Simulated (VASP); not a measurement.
Fe: single point with LDA

Fe:

```
Fe
1.0
    -1.44300    1.44300    1.44300
     1.44300   -1.44300    1.44300
     1.44300    1.44300   -1.44300
Fe
1
Cartesian
  0.0000 0.0000 0.0000
```

```json
{"Program": "VASP 6.6.1", "Task": "single point", "Functional": "LDA", "Potentials or basis": "VASP PAW LDA potentials, release 64 (Fe)", "Cutoff": "600 eV", "k mesh": "9 × 9 × 9", "Occupations": "fermi-dirac, width 0.1 eV", "Spin": "non-collinear spin, typed start, spin-orbit coupling", "Starting moments": "[[0.0, 0.0, 3.5]] μB", "Dipole correction": "no", "Further INCAR settings": "ALGO = Normal; EDIFF = 1e-06; NBANDS = 19"}
```

```json
{
  "Pressure": "-26.6 GPa",
  "Net moment": "2.17 μB per cell",
  "Valence electrons inside the program's atomic spheres": "Fe 7.17"
}
```

Moments on the atoms (μB; x, y, z):
```
Fe  0.00 0.00 2.15
```

It took 66 s on 1 thread of Intel Xeon 8481C, with other jobs on the host, peak memory 0.17 GiB.

Caveat: the cell stands under tension.
